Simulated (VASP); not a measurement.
# Sn (I4_1/amd) in VASP: single point with PBEsol

Aim: the single point of Sn with PBEsol.

All numbers are computed with VASP 6.6.1; they aren't measurements. Logs are shortened: lines on timing, memory, paths and dates and some standing lists are left out, and cuts for length are marked.

**1. The cell of the first run**

Symmetry: I4_1/amd, No. 141, tetragonal system. Conventional cell: a = 5.839 Å, b = 5.839 Å, c = 3.151 Å, α = 90.00°, β = 90.00°, γ = 90.00°. Sn (site symmetry -4m2) has 10 Sn at 3.02 to 3.76 Å within 4.0 Å.

**2. Single point, PBEsol**

The input, INCAR:

```
PREC = Accurate
ENCUT = 500
EDIFF = 1E-6
ISMEAR = 0
SIGMA = 0.05
LREAL = F
LASPH = T
NELM = 120
ALGO = Normal
ISIF = 2
LWAVE = F
LCHARG = T
GGA = PS
LELF = T
LVHAR = T
NBANDS = 21
GGA_COMPAT = F
```

The input, KPOINTS:

```
Automatic mesh
0
Gamma
  16 16 16
```

The input, POSCAR:

```
Sn
1.0
   -2.9194544470      2.9194544470      1.5753466990
    2.9194544470     -2.9194544470      1.5753466990
    2.9194544470      2.9194544470     -1.5753466990
Sn
2
Direct
    0.7500000000      0.2500000000      0.5000000000
    0.0000000000      0.0000000000      0.0000000000
```

Potentials or basis: VASP PAW PBE potentials, release 64 (Sn_d).

Started as:

```console
$ cat potpaw_PBE.64/Sn_d/POTCAR > POTCAR
$ mpirun -np 1 vasp_std > vasp.out
```

OUTCAR:

```text
PREC = Accurate
   ENCUT = 500
   EDIFF = 1E-6
   ISMEAR = 0
   LREAL = F
   LASPH = T
   NELM = 120
   ISIF = 2
   GGA = PS

 ion  position               nearest neighbor table
   1  0.750  0.250  0.500-   2 3.02   2 3.02   2 3.02   2 3.02   2 3.76   2 3.76   2 3.76   2 3.76

   2  0.000  0.000  0.000-   1 3.02   1 3.02   1 3.02   1 3.02   1 3.76   1 3.76   1 3.76   1 3.76

  LATTYP: Found a body centered tetragonal cell.
 ALAT       =     5.8389088940
 C/A-ratio  =     0.5396031100

  Lattice vectors:

 A1 = (  -2.9194544470,   2.9194544470,   1.5753466990)
 A2 = (   2.9194544470,  -2.9194544470,   1.5753466990)
 A3 = (   2.9194544470,   2.9194544470,  -1.5753466990)

Analysis of symmetry for initial positions (statically):
=====================================================================
 Subroutine PRICEL returns:
 Original cell was already a primitive cell.

 Routine SETGRP: Setting up the symmetry group for a
 body centered tetragonal supercell.

 Subroutine GETGRP returns: Found 16 space group operations
 (whereof  8 operations were pure point group operations)
 out of a pool of 16 trial point group operations.

The static configuration has the point symmetry D_2d.
 The point group associated with its full space group is D_4h.

Analysis of symmetry for dynamics (positions and initial velocities):
=====================================================================
 Subroutine PRICEL returns:
 Original cell was already a primitive cell.

 Routine SETGRP: Setting up the symmetry group for a
 body centered tetragonal supercell.

 Subroutine GETGRP returns: Found 16 space group operations
 (whereof  8 operations were pure point group operations)
 out of a pool of 16 trial point group operations.

The dynamic configuration has the point symmetry D_2d.
 The point group associated with its full space group is D_4h.

 Subroutine INISYM returns: Found 16 space group operations
 (whereof  8 operations are pure point group operations),
 and found     1 'primitive' translations

----------------------------------------------------------------------------------------

                                     Primitive cell

  volume of cell :      53.7081

  direct lattice vectors                    reciprocal lattice vectors
    -2.919454447  2.919454447  1.575346699     0.000000000  0.171264875  0.317390451
     2.919454447 -2.919454447  1.575346699     0.171264875  0.000000000  0.317390451
     2.919454447  2.919454447 -1.575346699     0.171264875  0.171264875  0.000000000

  length of vectors
     4.419066164  4.419066164  4.419066164     0.360649908  0.360649908  0.242205109

  position of ions in fractional coordinates (direct lattice)
     0.750000000  0.250000000  0.500000000
     0.000000000  0.000000000  0.000000000

  ion indices of the primitive-cell ions
   primitive index   ion index
                 1           1
                 2           2

----------------------------------------------------------------------------------------

 KPOINTS: Automatic mesh

Automatic generation of k-mesh.
 Grid dimensions read from file:
 generate k-points for:   16   16   16

 Generating k-lattice:

  Cartesian coordinates                     Fractional coordinates (reciprocal lattice)
     0.000000000  0.010704055  0.019836903     0.062500000  0.000000000 -0.000000000
     0.010704055  0.000000000  0.019836903     0.000000000  0.062500000 -0.000000000
     0.010704055  0.010704055  0.000000000     0.000000000  0.000000000  0.062500000

  Length of vectors
     0.022540619  0.022540619  0.015137819

  Shift w.r.t. Gamma in fractional coordinates (k-lattice)
     0.000000000  0.000000000  0.000000000

 Subroutine IBZKPT returns following result:
 ===========================================

 Found    349 irreducible k-points:

 Following reciprocal coordinates:
            Coordinates               Weight
  0.000000  0.000000  0.000000      1.000000
  0.062500  0.000000  0.000000      8.000000
  0.125000  0.000000  0.000000      8.000000
  0.187500  0.000000 -0.000000      8.000000
  0.250000  0.000000  0.000000      8.000000
  0.312500  0.000000  0.000000      8.000000
[... 16 lines left out ...]
 -0.125000  0.062500  0.000000     16.000000
 -0.062500  0.062500  0.000000      4.000000
 [... further k-points ...]
   k-points           NKPTS =    349   k-points in BZ     NKDIM =    349   number of bands    NBANDS=     21
   number of dos      NEDOS =    301   number of ions     NIONS =      2
   total plane-waves  NPLWV =  32768
   dimension x,y,z NGX =    32 NGY =   32 NGZ =   32
   dimension x,y,z NGXF=    64 NGYF=   64 NGZF=   64
   ions per type =               2
   NGX,Y,Z   is equivalent  to a cutoff of  12.04, 12.04, 12.04 a.u.
   NGXF,Y,Z  is equivalent  to a cutoff of  24.08, 24.08, 24.08 a.u.
 SYSTEM =  unknown system
   PREC   = accura    normal or accurate (medium, high low for compatibility)
   ISTART =      0    job   : 0-new  1-cont  2-samecut
   ICHARG =      2    charge: 1-file 2-atom 10-const
   ISPIN  =      1    spin polarized calculation?
   LNONCOLLINEAR =      F non collinear calculations
   LSORBIT =      F    spin-orbit coupling
   LASPH  =      T    aspherical Exc in radial PAW
   ENCUT  =  500.0 eV  36.75 Ry    6.06 a.u.   8.06  8.06  8.06*2*pi/ulx,y,z
   NELM   =    120;   NELMIN=  2; NELMDL= -5     # of ELM steps
   EDIFF  = 0.1E-05   stopping-criterion for ELM
   LREAL  =      F    real-space projection
   EDIFFG = 0.1E-04   stopping-criterion for IOM
   NSW    =      0    number of steps for IOM
   IBRION =     -1    ionic relax: 0-MD 1-quasi-New 2-CG
   NFREE  =      0    steps in history (QN), initial steepest desc. (CG)
   ISIF   =      2    stress and relaxation
   ISYM   =      2    0-nonsym 1-usesym 2-fastsym
   POTIM  = 0.5000    time-step for ionic-motion
   TEBEG  =    0.0;   TEEND  =   0.0 temperature during run
   PSTRESS=    0.0 pullay stress
   NELECT =      28.0000    total number of electrons
   NUPDOWN=      -1.0000    fix difference up-down
   EMIN   =  10.00;   EMAX   =-10.00  energy-range for DOS
   EFERMI =   0.00;   METHOD = LEGACY
   ISMEAR =     0;   SIGMA  =   0.05  broadening in eV -4-tet -1-fermi 0-gaus
   EFERMI_NEDOS =   21; number of points for ismear=-14 and -15
   IALGO  =     38    algorithm
   IMIX   =      4    mixing-type and parameters
     AMIX     =   0.40;   BMIX     =  1.00
     AMIX_MAG =   1.60;   BMIX_MAG =  1.00
  volume/ion in A,a.u.               =      26.85       181.22
  Fermi-wavevector in a.u.,A,eV,Ry     =   1.317592  2.489888 23.620381  1.736049
  Thomas-Fermi vector in A             =   2.447622
   LORBIT       =      0    0 simple, 1 ext, 2 COOP (PROOUT), +10 PAW based schemes
   GGA     = PS    functional components
   LHFCALC =     F    Hartree Fock is set to
   AEXX    =    0.0000 exact exchange contribution
   IVDW    =     0    specifies the selected vdW correction
   LEPSILON=     F    determine dielectric tensor
   LRPA    =     F    only Hartree local field effects (RPA)
 non-spin polarized calculation
 Gauss-broadening in eV      SIGMA  =   0.05
  energy-cutoff  :      500.00
  volume of cell :       53.71
 maximum number of plane-waves:      1386
   NGX = 17   NGY = 17   NGZ = 17

 number of electron      27.9999989 magnetization

 Free energy of the ion-electron system (eV)
  ---------------------------------------------------
  ext. energy  EPLUGINS =         0.00000000
  ---------------------------------------------------
  free energy    TOTEN  =        -8.52326296 eV

  energy without entropy =       -8.52215651  energy(sigma->0) =       -8.52270974

 E-fermi :   7.9524     XC(G=0): -10.5010

 val. band max:        7.9438638354   @ k =   0.1875   0.0625  -0.0000
 cond. band min:       7.9710597813   @ k =   0.4375   0.3750  -0.0000
 fundamental gap:      0.0271959458
 Fermi energy:         7.9523734873

 k-point     1 :       0.0000    0.0000    0.0000
  band No.  band energies     occupation
      1     -13.6180      2.00000
      2     -13.5406      2.00000
      3     -13.4892      2.00000
      4     -13.4851      2.00000
      5     -13.3170      2.00000
      6     -13.3170      2.00000
[... 13 lines left out ...]
     20      17.7675      0.00000
     21      18.4631      0.00000

 k-point     2 :       0.0625    0.0000    0.0000
  band No.  band energies     occupation
      1     -13.6155      2.00000
      2     -13.5317      2.00000
      3     -13.4862      2.00000
      4     -13.4746      2.00000
      5     -13.3237      2.00000
      6     -13.3231      2.00000
[... 13 lines left out ...]
     20      17.7111      0.00000
     21      17.9497      0.00000

 k-point     3 :       0.1250    0.0000    0.0000
  band No.  band energies     occupation
      1     -13.6078      2.00000
      2     -13.5071      2.00000
      3     -13.4776      2.00000
      4     -13.4467      2.00000
      5     -13.3393      2.00000
      6     -13.3336      2.00000
[... 13 lines left out ...]
     20      16.7360      0.00000
     21      16.8006      0.00000

 k-point     4 :       0.1875    0.0000   -0.0000
  band No.  band energies     occupation
      1     -13.5954      2.00000
      2     -13.4734      2.00000
      3     -13.4648      2.00000
      4     -13.4139      2.00000
      5     -13.3592      2.00000
      6     -13.3369      2.00000
[... 13 lines left out ...]
     20      15.8514      0.00000
     21      16.3301      0.00000

 k-point     5 :       0.2500    0.0000    0.0000
  band No.  band energies     occupation
      1     -13.5804      2.00000
      2     -13.4504      2.00000
      3     -13.4436      2.00000
      4     -13.4002      2.00000
      5     -13.3793      2.00000
      6     -13.3353      2.00000
[... 13 lines left out ...]
     20      15.1712      0.00000
     21      16.5530      0.00000
[... 382 lines left out ...]
     20      16.1735      0.00000
     21      16.3284      0.00000

 k-point    22 :      -0.1875    0.0625    0.0000
  band No.  band energies     occupation
      1     -13.5987      2.00000
      2     -13.5091      2.00000
      3     -13.4700      2.00000
      4     -13.4542      2.00000
      5     -13.3387      2.00000
      6     -13.3272      2.00000
[... 13 lines left out ...]
     20      16.8017      0.00000
     21      17.0960      0.00000

 k-point    23 :      -0.1250    0.0625    0.0000
  band No.  band energies     occupation
      1     -13.6089      2.00000
      2     -13.5328      2.00000
      3     -13.4808      2.00000
      4     -13.4787      2.00000
      5     -13.3251      2.00000
      6     -13.3195      2.00000
[... 13 lines left out ...]
     20      17.8195      0.00000
     21      18.0720      0.00000

 k-point    24 :      -0.0625    0.0625    0.0000
  band No.  band energies     occupation
      1     -13.6146      2.00000
      2     -13.5411      2.00000
      3     -13.4872      2.00000
      4     -13.4863      2.00000
      5     -13.3185      2.00000
      6     -13.3152      2.00000
[... 13 lines left out ...]
     20      18.0148      0.00000
     21      18.4986      0.00000

 [... further k-points ...]

------------------------ aborting loop because EDIFF is reached ----------------------------------------

  FORCE on cell =-STRESS in cart. coord.  units (eV):
  Direction    XX          YY          ZZ          XY          YZ          ZX
  --------------------------------------------------------------------------------------
  -------------------------------------------------------------------------------------
  Total       -0.0018763     -0.0018763     -0.0026831      0.0000000     -0.0000000      0.0000000
  in kB       -0.0559713     -0.0559713     -0.0800413      0.0000000     -0.0000000      0.0000000
  external PRESSURE =      -0.0639947 kB  Pullay stress =       0.0000000 kB

 VOLUME and BASIS-vectors are now :
 -----------------------------------------------------------------------------
  energy-cutoff  :      500.00
  volume of cell :       53.71
      direct lattice vectors                 reciprocal lattice vectors
    -2.919454447  2.919454447  1.575346699     0.000000000  0.171264875  0.317390451
     2.919454447 -2.919454447  1.575346699     0.171264875  0.000000000  0.317390451
     2.919454447  2.919454447 -1.575346699     0.171264875  0.171264875  0.000000000

 POSITION                                       TOTAL-FORCE (eV/Angst)
 -----------------------------------------------------------------------------------
     -0.00000      2.91945      0.78767        -0.000000     -0.000000      0.000000
      0.00000      0.00000      0.00000         0.000000      0.000000     -0.000000
 -----------------------------------------------------------------------------------
    total drift:                                0.000000     -0.000000      0.000000

  FREE ENERGIE OF THE ION-ELECTRON SYSTEM (eV)
  ---------------------------------------------------
  free  energy   TOTEN  =        -8.5232629608 eV

  energy  without entropy=       -8.5221565129  energy(sigma->0) =       -8.52270974
```

It took 3.9 min on 1 thread of Oxide Virtual Turin-like, shared host; peak memory 0.37 GiB.

What came out:

```
Free energy            : -8.5233 eV
Pressure               : 0.0 GPa
Band gap on the k mesh : zero (bands 14 and 15 overlap by 4.32 eV)
```

Levels at points of the mesh, in eV from the Fermi level:
```
           k point  band 12  band 13  band 14  band 15  band 16  band 17
(0.00, 0.00, 0.00)    -3.73    -2.05    -2.05     2.89     6.18     6.18
(0.50, 0.00, 0.00)    -5.42    -2.35    -1.77    -1.13     2.23     2.85
(0.50, 0.50, 0.00)    -8.99     0.54     0.54     1.50     1.50     6.19
(0.50, 0.50, 0.50)    -7.64    -4.90    -4.90     5.23     5.23     9.34
```

Caveat: the PAW data sets were made with another functional, which shifts forces and pressure a little; spin-orbit coupling is left out, which moves the levels of the heavy elements.

The gap in the log of VASP goes by the Fermi energy; the results here count the filled bands.